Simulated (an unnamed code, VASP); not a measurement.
**One calculation of GaP, two programs**

INCAR

```
PREC     = Accurate       # precision mode
ENCUT    = 600            # plane-wave cutoff, eV
EDIFF    = 1E-6           # SCF threshold, eV
ISMEAR   = 0              # smearing method
SIGMA    = 0.1            # smearing width, eV
LREAL    = False          # projectors in reciprocal space
LASPH    = True           # aspherical terms in the spheres
NELM     = 60             # most SCF steps
ALGO     = Normal         # electronic algorithm
ISIF     = 3              # what is computed and relaxed
LWAVE    = False          # write WAVECAR
LCHARG   = False          # write CHGCAR
GGA      = PE             # functional
IBRION   = 2              # ionic algorithm
NSW      = 90             # ionic steps
EDIFFG   = -0.04          # ionic threshold
```

KPOINTS

```
Automatic mesh
0
Gamma
  4 4 4
```

File POSCAR:

```
GaP
1.0
   -2.8519876200      2.8519876200      2.7994415900
    2.8519876200     -2.8519876200      2.7994415900
    2.8519876200      2.8519876200     -2.7994415900
Ga P
2 2
Direct
    0.7500000000      0.2500000000      0.5000000000
    0.0000000000      0.0000000000      0.0000000000
    0.5000000000      0.5000000000      0.0000000000
    0.2500000000      0.7500000000      0.5000000000
```

Input for the unnamed code:

```yaml
crystal:
  lattice:
    - [-2.85198762, 2.85198762, 2.79944159]
    - [2.85198762, -2.85198762, 2.79944159]
    - [2.85198762, 2.85198762, -2.79944159]
  atoms:
    - { symbol: Ga, position: [0.75, 0.25, 0.5] }
    - { symbol: Ga, position: [0.0, 0.0, 0.0] }
    - { symbol: P, position: [0.5, 0.5, 0.0] }
    - { symbol: P, position: [0.25, 0.75, 0.5] }
basis:
  ecutwfc: 420
kpoints:
  mp_grid: { grid: [4, 4, 4] }
hamiltonian:
  xc: pbe
scf:
  occupations: { method: gaussian, width: 0.1 }
  lower_state_search: "off"
output:
  forces: true
  stress: true
  eigenvalues: true
relax:
  adjacent_minimum: "off"
  f_tol: 0.04
  max_steps: 70
  cell: { stress_tol: 0.4 }
```

Alike in both runs: task relaxation of cell and atoms; functional PBE; k mesh 4 × 4 × 4; occupations gaussian, width 0.1 eV; no spin polarisation.

```csv
,VASP,unnamed code
version,VASP 6.6.1,unnamed code
potentials or method,"VASP PAW PBE potentials, release 64 (Ga_d, P), cutoff 600 eV","scalar-relativistic, plane waves, PAW"
valence electrons in the cell,36,36
```

|  | VASP | unnamed code | unnamed code less VASP |
| --- | --- | --- | --- |
| gap on the k mesh at the Fermi level, each at its own relaxed structure (eV) | none | none | - |
| relaxed volume (Å³/atom) | 17.65 | 17.51 | -0.139 |
| relaxed cell length with the largest relative difference (Å) | 4.512 | 4.499 | -0.0133 |

A gap of «none» marks a metal or a gap that the smearing closes.

The k mesh is coarse, so the values compare programs but aren't converged. Noted on VASP's run: the volume moved by over 15 %.

Time and hardware:

|  | unnamed code | VASP |
| --- | --- | --- |
| wall time | 20 s | not given |
| run on | 1 thread | 1 core |
| processor | AMD EPYC (Zen 3) | Intel Xeon Platinum 8488C (Sapphire Rapids) |
| launch command | `dft run input.yaml --threads 1 --pin off --max-ram 2560MiB --backend cpu --events-out ev --progress --plain --runs-dir out` | `mpirun -np 1 vasp_std > vasp.out` |

Each time is that of a single run on a host shared with other jobs, which can slow it. The unnamed code's time covers its whole relaxation, of 5 steps. The unnamed code was a development build. These times show the scale of the cost.
